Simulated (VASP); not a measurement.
# Co (P-3m1) in VASP: a series of runs

The runs below take Co through single point, with PBE.

All numbers are computed with VASP 6.6.1; they aren't measurements. Logs are shortened: lines on timing, memory, paths and dates and some standing lists are left out, and cuts for length are marked.

**1. The cell of the first run**

The structure is trigonal, space group P-3m1 (No. 164). The conventional cell has a = 2.487 Å, b = 2.487 Å, c = 4.063 Å, α = 90.00°, β = 90.00°, γ = 120.00°. Within 3.2 Å of Co (site symmetry 3m) lie 12 Co at 2.42 to 2.55 Å.

**2. Single point, PBE**

Input file INCAR:

```
SYSTEM = Co
PREC = Accurate
ENCUT = 520
EDIFF = 1E-7
ISMEAR = -1
SIGMA = 0.05
LREAL = .FALSE.
LASPH = .TRUE.
NELM = 80
ALGO = Normal
ISIF = 2
LWAVE = .FALSE.
LCHARG = .FALSE.
GGA = PE
NBANDS = 16
```

Input file KPOINTS:

```
Automatic mesh
0
G
  12 12 7
  0 0 0
```

Input file POSCAR:

```
Co
1.0
    2.4873648738      0.0000000000      0.0000000000
   -1.2436824369      2.1541211692      0.0000000000
    0.0000000000      0.0000000000      4.0632895034
Co
2
Direct
    0.3333333333      0.6666666667      0.7401390000
    0.6666666667      0.3333333333      0.2598610000
```

Potentials or basis: VASP PAW PBE potentials, release 64 (Co).

On the command line:

```bash
cat potpaw_PBE.64/Co/POTCAR > POTCAR
mpirun -np 1 vasp_std > vasp.out
```

OUTCAR:

```text
SYSTEM = Co
   PREC = Accurate
   ENCUT = 520
   EDIFF = 1E-7
   ISMEAR = -1
   LREAL = .FALSE.
   LASPH = .TRUE.
   NELM = 80
   ISIF = 2
   GGA = PE

 ion  position               nearest neighbor table
   1  0.333  0.667  0.740-   2 2.42   2 2.42   2 2.42   2 2.55   2 2.55   2 2.55
   2  0.667  0.333  0.260-   1 2.42   1 2.42   1 2.42   1 2.55   1 2.55   1 2.55

  LATTYP: Found a hexagonal cell.
 ALAT       =     2.4873648738
 C/A-ratio  =     1.6335719565

  Lattice vectors:

 A1 = (   2.4873648738,   0.0000000000,   0.0000000000)
 A2 = (  -1.2436824369,   2.1541211692,   0.0000000000)
 A3 = (   0.0000000000,   0.0000000000,   4.0632895034)

Analysis of symmetry for initial positions (statically):
=====================================================================
 Subroutine PRICEL returns:
 Original cell was already a primitive cell.

 Routine SETGRP: Setting up the symmetry group for a
 hexagonal supercell.

 Subroutine GETGRP returns: Found 12 space group operations
 (whereof 12 operations were pure point group operations)
 out of a pool of 24 trial point group operations.

The static configuration has the point symmetry D_3d.

Analysis of symmetry for dynamics (positions and initial velocities):
=====================================================================
 Subroutine PRICEL returns:
 Original cell was already a primitive cell.

 Routine SETGRP: Setting up the symmetry group for a
 hexagonal supercell.

 Subroutine GETGRP returns: Found 12 space group operations
 (whereof 12 operations were pure point group operations)
 out of a pool of 24 trial point group operations.

The dynamic configuration has the point symmetry D_3d.

 Subroutine INISYM returns: Found 12 space group operations
 (whereof 12 operations are pure point group operations),
 and found     1 'primitive' translations

----------------------------------------------------------------------------------------

                                     Primitive cell

  volume of cell :      21.7715

  direct lattice vectors                    reciprocal lattice vectors
     2.487364874  0.000000000  0.000000000     0.402031889  0.232113220  0.000000000
    -1.243682437  2.154121169  0.000000000     0.000000000  0.464226439  0.000000000
     0.000000000  0.000000000  4.063289503     0.000000000  0.000000000  0.246106018

  length of vectors
     2.487364874  2.487364874  4.063289503     0.464226439  0.464226439  0.246106018

  position of ions in fractional coordinates (direct lattice)
     0.333333333  0.666666667  0.740139000
     0.666666667  0.333333333  0.259861000

  ion indices of the primitive-cell ions
   primitive index   ion index
                 1           1
                 2           2

----------------------------------------------------------------------------------------

 KPOINTS: Automatic mesh

Automatic generation of k-mesh.
 Grid dimensions read from file:
 generate k-points for:   12   12    7

 Generating k-lattice:

  Cartesian coordinates                     Fractional coordinates (reciprocal lattice)
     0.033502657  0.019342768  0.000000000     0.083333333  0.000000000  0.000000000
     0.000000000  0.038685537  0.000000000     0.000000000  0.083333333  0.000000000
     0.000000000  0.000000000  0.035158003     0.000000000  0.000000000  0.142857143

  Length of vectors
     0.038685537  0.038685537  0.035158003

  Shift w.r.t. Gamma in fractional coordinates (k-lattice)
     0.000000000  0.000000000  0.000000000

 Subroutine IBZKPT returns following result:
 ===========================================

 Found    112 irreducible k-points:

 Following reciprocal coordinates:
            Coordinates               Weight
  0.000000  0.000000  0.000000      1.000000
  0.083333  0.000000  0.000000      6.000000
  0.166667  0.000000  0.000000      6.000000
  0.250000  0.000000  0.000000      6.000000
  0.333333  0.000000  0.000000      6.000000
  0.416667  0.000000  0.000000      6.000000
[... 16 lines left out ...]
  0.166667  0.000000  0.142857      6.000000
  0.000000  0.166667  0.142857      6.000000
 [... further k-points ...]
   k-points           NKPTS =    112   k-points in BZ     NKDIM =    112   number of bands    NBANDS=     16
   number of dos      NEDOS =    301   number of ions     NIONS =      2
   total plane-waves  NPLWV =   9720
   dimension x,y,z NGX =    18 NGY =   18 NGZ =   30
   dimension x,y,z NGXF=    36 NGYF=   36 NGZF=   60
   ions per type =               2
   NGX,Y,Z   is equivalent  to a cutoff of  12.03, 12.03, 12.27 a.u.
   NGXF,Y,Z  is equivalent  to a cutoff of  24.06, 24.06, 24.55 a.u.
 SYSTEM =  Co
   PREC   = accura    normal or accurate (medium, high low for compatibility)
   ISTART =      0    job   : 0-new  1-cont  2-samecut
   ICHARG =      2    charge: 1-file 2-atom 10-const
   ISPIN  =      1    spin polarized calculation?
   LNONCOLLINEAR =      F non collinear calculations
   LSORBIT =      F    spin-orbit coupling
   LASPH  =      T    aspherical Exc in radial PAW
   ENCUT  =  520.0 eV  38.22 Ry    6.18 a.u.   4.62  4.62  7.56*2*pi/ulx,y,z
   NELM   =     80;   NELMIN=  2; NELMDL= -5     # of ELM steps
   EDIFF  = 0.1E-06   stopping-criterion for ELM
   LREAL  =      F    real-space projection
   EDIFFG = 0.1E-05   stopping-criterion for IOM
   NSW    =      0    number of steps for IOM
   IBRION =     -1    ionic relax: 0-MD 1-quasi-New 2-CG
   NFREE  =      0    steps in history (QN), initial steepest desc. (CG)
   ISIF   =      2    stress and relaxation
   ISYM   =      2    0-nonsym 1-usesym 2-fastsym
   POTIM  = 0.5000    time-step for ionic-motion
   TEBEG  =    0.0;   TEEND  =   0.0 temperature during run
   PSTRESS=    0.0 pullay stress
   NELECT =      18.0000    total number of electrons
   NUPDOWN=      -1.0000    fix difference up-down
   EMIN   =  10.00;   EMAX   =-10.00  energy-range for DOS
   EFERMI =   0.00;   METHOD = LEGACY
   ISMEAR =    -1;   SIGMA  =   0.05  broadening in eV -4-tet -1-fermi 0-gaus
   EFERMI_NEDOS =   21; number of points for ismear=-14 and -15
   IALGO  =     38    algorithm
   IMIX   =      4    mixing-type and parameters
     AMIX     =   0.40;   BMIX     =  1.00
     AMIX_MAG =   1.60;   BMIX_MAG =  1.00
  volume/ion in A,a.u.               =      10.89        73.46
  Fermi-wavevector in a.u.,A,eV,Ry     =   1.536514  2.903591 32.121660  2.360875
  Thomas-Fermi vector in A             =   2.643152
   LORBIT       =      0    0 simple, 1 ext, 2 COOP (PROOUT), +10 PAW based schemes
   GGA     = PE    functional components
   LHFCALC =     F    Hartree Fock is set to
   AEXX    =    0.0000 exact exchange contribution
   IVDW    =     0    specifies the selected vdW correction
   LEPSILON=     F    determine dielectric tensor
   LRPA    =     F    only Hartree local field effects (RPA)
 non-spin polarized calculation
  energy-cutoff  :      520.00
  volume of cell :       21.77
 maximum number of plane-waves:       600
   NGX =  9   NGY =  9   NGZ = 15

 number of electron      17.9999996 magnetization

 Free energy of the ion-electron system (eV)
  ---------------------------------------------------
  ext. energy  EPLUGINS =         0.00000000
  ---------------------------------------------------
  free energy    TOTEN  =       -13.58990571 eV

  energy without entropy =      -13.54078680  energy(sigma->0) =      -13.56534626

 E-fermi :  10.1085     XC(G=0): -13.3976

 val. band max:       10.1020350120   @ k =   0.3333   0.3333   0.1429
 cond. band min:      10.1145189615   @ k =   0.2500   0.1667   0.0000
 fundamental gap:      0.0124839495
 Fermi energy:        10.1084875684

 k-point     1 :       0.0000    0.0000    0.0000
  band No.  band energies     occupation
      1       1.3072      2.00000
      2       5.4952      2.00000
      3       8.2634      2.00000
      4       8.3453      2.00000
      5       8.3453      2.00000
      6       8.6406      2.00000
[... 8 lines left out ...]
     15      35.0632      0.00000
     16      35.1321      0.00000

 k-point     2 :       0.0833    0.0000    0.0000
  band No.  band energies     occupation
      1       1.5519      2.00000
      2       5.6523      2.00000
      3       8.0667      2.00000
      4       8.4630      2.00000
      5       8.4933      2.00000
      6       8.5783      2.00000
[... 8 lines left out ...]
     15      32.7763      0.00000
     16      32.9130      0.00000

 k-point     3 :       0.1667    0.0000    0.0000
  band No.  band energies     occupation
      1       2.2618      2.00000
      2       6.0479      2.00000
      3       7.7380      2.00000
      4       7.9857      2.00000
      5       8.3958      2.00000
      6       8.7497      2.00000
[... 8 lines left out ...]
     15      30.5027      0.00000
     16      31.8161      0.00000

 k-point     4 :       0.2500    0.0000    0.0000
  band No.  band energies     occupation
      1       3.3481      2.00000
      2       6.3960      2.00000
      3       7.1895      2.00000
      4       7.6022      2.00000
      5       8.2708      2.00000
      6       8.5835      2.00000
[... 8 lines left out ...]
     15      28.4059      0.00000
     16      30.2405      0.00000

 k-point     5 :       0.3333    0.0000    0.0000
  band No.  band energies     occupation
      1       4.5885      2.00000
      2       6.3617      2.00000
      3       6.6971      2.00000
      4       7.6119      2.00000
      5       8.3887      2.00000
      6       8.3917      2.00000
[... 8 lines left out ...]
     15      26.7343      0.00000
     16      27.2049      0.00000

 k-point     6 :       0.4167    0.0000    0.0000
  band No.  band energies     occupation
      1       5.5310      2.00000
      2       6.1564      2.00000
      3       6.4021      2.00000
      4       7.8557      2.00000
      5       8.2581      2.00000
      6       8.3983      2.00000
[... 8 lines left out ...]
     15      24.5456      0.00000
     16      25.6291      0.00000

 k-point     7 :       0.5000    0.0000    0.0000
  band No.  band energies     occupation
      1       5.8949      2.00000
      2       5.9912      2.00000
      3       6.3042      2.00000
      4       8.0753      2.00000
      5       8.2106      2.00000
      6       8.3447      2.00000
[... 8 lines left out ...]
     15      22.9570      0.00000
     16      24.3818      0.00000

 k-point     8 :       0.0833    0.0833    0.0000
  band No.  band energies     occupation
      1       2.0299      2.00000
      2       5.9339      2.00000
      3       7.8274      2.00000
      4       8.2087      2.00000
      5       8.4520      2.00000
      6       8.6507      2.00000
[... 8 lines left out ...]
     15      29.2229      0.00000
     16      34.3460      0.00000

 k-point     9 :       0.1667    0.0833    0.0000
  band No.  band energies     occupation
      1       2.9347      2.00000
      2       6.3486      2.00000
      3       7.4120      2.00000
      4       7.6178      2.00000
      5       8.2985      2.00000
      6       8.5747      2.00000
[... 8 lines left out ...]
     15      27.1511      0.00000
     16      31.9166      0.00000
[... 172 lines left out ...]
 k-point    19 :       0.3333    0.3333    0.0000
  band No.  band energies     occupation
      1       6.4898      2.00000
      2       6.8036      2.00000
      3       6.8036      2.00000
      4       7.0774      2.00000
      5       8.0265      2.00000
      6       8.0265      2.00000
[... 8 lines left out ...]
     15      23.3690      0.00000
     16      23.3690      0.00000

 k-point    20 :       0.0000    0.0000    0.1429
  band No.  band energies     occupation
      1       1.5091      2.00000
      2       5.4056      2.00000
      3       8.1980      2.00000
      4       8.2988      2.00000
      5       8.2988      2.00000
      6       8.5958      2.00000
[... 8 lines left out ...]
     15      33.7596      0.00000
     16      34.8555      0.00000

 k-point    21 :       0.0833    0.0000    0.1429
  band No.  band energies     occupation
      1       1.7509      2.00000
      2       5.5733      2.00000
      3       8.0541      2.00000
      4       8.3047      2.00000
      5       8.3961      2.00000
      6       8.4401      2.00000
[... 8 lines left out ...]
     15      32.7096      0.00000
     16      33.1085      0.00000

 k-point    22 :       0.0000    0.0833    0.1429
  band No.  band energies     occupation
      1       1.7509      2.00000
      2       5.5741      2.00000
      3       8.0548      2.00000
      4       8.3235      2.00000
      5       8.4121      2.00000
      6       8.4694      2.00000
[... 8 lines left out ...]
     15      32.6758      0.00000
     16      33.1038      0.00000

 k-point    23 :       0.1667    0.0000    0.1429
  band No.  band energies     occupation
      1       2.4503      2.00000
      2       6.0004      2.00000
      3       7.6126      2.00000
      4       7.8654      2.00000
      5       8.4065      2.00000
      6       8.6167      2.00000
[... 8 lines left out ...]
     15      30.7360      0.00000
     16      31.4572      0.00000

 k-point    24 :       0.0000    0.1667    0.1429
  band No.  band energies     occupation
      1       2.4502      2.00000
      2       6.0084      2.00000
      3       7.7067      2.00000
      4       7.8616      2.00000
      5       8.2708      2.00000
      6       8.6485      2.00000
[... 8 lines left out ...]
     15      30.7320      0.00000
     16      31.3485      0.00000

 [... further k-points ...]
[... 5 lines left out ...]
  --------------------------------------------------------------------------------------
  -------------------------------------------------------------------------------------
  Total       -1.4346010     -1.4346010     -1.7552058      0.0000000      0.0000000      0.0000000
  in kB     -105.5733537   -105.5733537   -129.1668963      0.0000000      0.0000000      0.0000000
  external PRESSURE =    -113.4378679 kB  Pullay stress =       0.0000000 kB

 VOLUME and BASIS-vectors are now :
 -----------------------------------------------------------------------------
  energy-cutoff  :      520.00
  volume of cell :       21.77
      direct lattice vectors                 reciprocal lattice vectors
     2.487364874  0.000000000  0.000000000     0.402031889  0.232113220  0.000000000
    -1.243682437  2.154121169  0.000000000     0.000000000  0.464226439  0.000000000
     0.000000000  0.000000000  4.063289503     0.000000000  0.000000000  0.246106018

 POSITION                                       TOTAL-FORCE (eV/Angst)
 -----------------------------------------------------------------------------------
     -0.00000      1.43608      3.00740        -0.000000      0.000000      0.585791
      1.24368      0.71804      1.05589         0.000000     -0.000000     -0.585791
 -----------------------------------------------------------------------------------
    total drift:                                0.000000     -0.000000     -0.000000

  FREE ENERGIE OF THE ION-ELECTRON SYSTEM (eV)
  ---------------------------------------------------
  free  energy   TOTEN  =       -13.5899057141 eV

  energy  without entropy=      -13.5407867993  energy(sigma->0) =      -13.56534626
```

It took 67 s on 1 thread of AMD EPYC, shared host; peak memory 0.12 GiB.

Results:

```
Free energy            : -13.5899 eV
Pressure               : -11.3 GPa
Largest force          : 0.586 eV/Å
Band gap on the k mesh : zero (band 9 reaches 10.42 eV, above the bottom of band 10 at 9.12 eV)
```

Forces on the atoms (eV/Å):
```
Co   0.000  0.000  0.586
Co   0.000  0.000 -0.586
```

Caveat: the run has no spin polarisation. Spin polarisation is off, so any magnetic state and its effect on volume and gap are missing.

**3. Single point, PBE, collinear spin, antiferromagnetic start**

Input file INCAR:

```
ALGO = Normal ; EDIFF = 1E-7
ENCUT = 520 ; GGA = PE
ISIF = 2 ; ISMEAR = -1
ISPIN = 2 ; LASPH = True
LCHARG = True ; LELF = True
LMAXMIX = 4 ; LORBIT = 11
LREAL = False ; LVHAR = True
LWAVE = False ; MAGMOM = 2 -2
NBANDS = 20 ; NELM = 150
PREC = Accurate ; SIGMA = 0.05
```

Input file KPOINTS:

```
k-points
0
Gamma
  12 12 7
```

POSCAR is that of step 2.

Potentials or basis: VASP PAW PBE potentials, release 64 (Co).

On the command line:

```bash
cat potpaw_PBE.64/Co/POTCAR > POTCAR
mpirun -np 1 vasp_std > vasp.out
```

Run time: 3.5 min. Hardware: 1 thread of AMD EPYC, shared host; peak memory 0.15 GiB.

The run converged. Its results:

- Free energy: -13.6036 eV
- Pressure: -6.5 GPa
- Largest force: 0.602 eV/Å
- Band gap on the k mesh: zero (filled and empty bands overlap)
- Net moment: 0.00 μB per cell
- Site moments: Co +0.96, -0.96 μB
- Valence electrons inside the program's atomic spheres: Co 8.27

Forces in eV/Å, atoms in the order of the input:
```
Co   0.000  0.000  0.602
Co   0.000  0.000 -0.602
```

Stress tensor (GPa, compression positive):
```
-6.53  0.00  0.00
 0.00 -6.53  0.00
 0.00  0.00 -6.38
```

Levels at points of the mesh, in eV from the Fermi level:
Spin up:
```tsv
k point	band 5	band 6	band 7	band 8	band 9	band 10	band 11	band 12	band 13	band 14
(0.00, 0.00, 0.00)	-1.91	-1.38	-1.38	-1.05	-1.05	-0.19	0.24	0.24	6.61	21.95
(0.50, 0.00, 0.00)	-2.09	-1.77	-1.40	-0.24	0.36	0.86	1.81	3.81	9.62	10.62
```
Spin down:
```csv
k point,band 7,band 8,band 9,band 10,band 11,band 12
"(0.00, 0.00, 0.00)",-1.38,-1.05,-1.05,-0.19,0.24,0.24
"(0.50, 0.00, 0.00)",-1.40,-0.24,0.36,0.86,1.81,3.81
```

**4. Single point, PBE, collinear spin, ferrimagnetic start**

Input file INCAR:

```
SYSTEM = Co
PREC = Accurate
ENCUT = 520
EDIFF = 1E-6
ISMEAR = -1
SIGMA = 0.05
LREAL = .False.
LASPH = .True.
NELM = 150
ALGO = Fast
ISIF = 2
LWAVE = .False.
LCHARG = .False.
ISPIN = 2
MAGMOM = 2 -1
LORBIT = 11
LMAXMIX = 4
GGA = PE
NBANDS = 20
```

Input file KPOINTS:

```
Automatic mesh
0
Gamma
  12 12 7
  0 0 0
```

POSCAR is that of step 3.

On the command line:

```bash
cat potpaw_PBE.64/Co/POTCAR > POTCAR
mpirun -np 1 vasp_std > vasp.out
```

Wall time 4.6 min (1 thread of AMD EPYC, shared host); peak memory 0.15 GiB.

The run converged. Its results:

```yaml
Free_energy: -13.6036 eV
Pressure: -6.5 GPa
Largest_force: 0.602 eV/Å
Band_gap_on_the_k_mesh: zero (filled and empty bands overlap)
Net_moment: 0.00 μB per cell
Site_moments: Co +0.96, -0.96 μB
Valence_electrons_inside_the_program's_atomic_spheres: Co 8.27
```

Forces in eV/Å, atoms in the order of the input:
```
Co   0.000  0.000  0.602
Co   0.000  0.000 -0.602
```

Stress tensor (GPa, compression positive):
```
-6.54  0.00  0.00
 0.00 -6.54  0.00
 0.00  0.00 -6.39
```

Levels at points of the mesh, in eV from the Fermi level:
Spin up:
| k point | band 6 | band 7 | band 8 | band 9 | band 10 | band 11 | band 12 | band 13 |
| --- | --- | --- | --- | --- | --- | --- | --- | --- |
| (0.00, 0.00, 0.00) | -1.38 | -1.38 | -1.05 | -1.05 | -0.19 | 0.24 | 0.24 | 6.61 |
| (0.50, 0.00, 0.00) | -1.77 | -1.40 | -0.24 | 0.36 | 0.86 | 1.81 | 3.81 | 9.62 |
Spin down:
```
           k point  band 7  band 8  band 9  band 10  band 11  band 12
(0.00, 0.00, 0.00)   -1.38   -1.05   -1.05    -0.19     0.24     0.24
(0.50, 0.00, 0.00)   -1.40   -0.24    0.36     0.86     1.81     3.81
```

[end of part 1 of 2]
